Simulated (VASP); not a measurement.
# Co: single point with PBE

The system is Co.

```
Co
1.0
     2.28195    0.00000    0.00000
     0.00000    2.28195    0.00000
     0.00000    0.00000    2.57176
Co
1
Cartesian
  1.1410 1.1410 0.0000
```

The cell was generated, and may not be a known phase.

* Program: VASP 6.6.1
* Task: single point
* Functional: PBE
* Potentials or basis: VASP PAW PBE potentials, release 64 (Co)
* Cutoff: 600 eV
* k mesh: 8 × 8 × 6
* Occupations: gaussian, width 0.1 eV
* Spin: collinear spin, ferromagnetic start
* Starting moments: [3.0] μB
* Dipole correction: no
* Further INCAR settings: ALGO = Normal; EDIFF = 1e-06; NBANDS = 14

- Pressure: -4.2 GPa
- Net moment: 1.81 μB per cell
- Site moments: Co +1.83 μB
- Valence electrons inside the program's atomic spheres: Co 8.13

Stress tensor (GPa, compression positive):
```
  3.11   0.00   0.00
  0.00   3.11   0.00
  0.00   0.00 -18.93
```

Levels at points of the mesh, in eV from the Fermi level:
Spin up:
```tsv
k point	band 3	band 4	band 5	band 6	band 7	band 8
(0.00, 0.00, 0.00)	-4.02	-1.17	-1.17	-1.01	14.35	19.44
(0.50, 0.00, 0.00)	-2.70	-2.20	-1.04	-0.82	4.00	20.89
(0.50, 0.50, 0.00)	-2.36	-2.36	0.25	5.90	5.90	11.44
(0.00, 0.00, 0.50)	-1.87	-1.72	-1.72	-0.97	1.78	24.49
(0.50, 0.00, 0.50)	-2.10	-1.49	-0.31	3.91	4.76	10.20
(0.50, 0.50, 0.50)	-3.72	-0.33	0.27	11.01	11.01	11.72
```
Spin down:
```
           k point  band 1  band 2  band 3  band 4  band 5  band 6  band 7  band 8
(0.00, 0.00, 0.00)   -7.83   -3.12   -2.67    1.04    1.04    1.41   14.64   19.76
(0.50, 0.00, 0.00)   -3.20   -1.99   -0.83   -0.73    0.05    1.19    5.09   20.71
(0.50, 0.50, 0.00)   -3.70   -1.15   -0.31   -0.31    1.90    6.05    6.05   12.03
(0.00, 0.00, 0.50)   -4.25   -2.87   -1.88    0.40    0.40    1.45    3.04   24.32
(0.50, 0.00, 0.50)   -3.32   -2.44    0.17    0.67    1.44    4.04    4.90   10.82
(0.50, 0.50, 0.50)   -2.96   -1.99   -1.99    1.46    1.93   11.35   11.35   12.06
```

Run time: 29 s on 1 thread of Intel Xeon 8481C, with other jobs on the host, peak memory 0.14 GiB.

Caveat: the k points lie up to 0.41 Å⁻¹ apart.
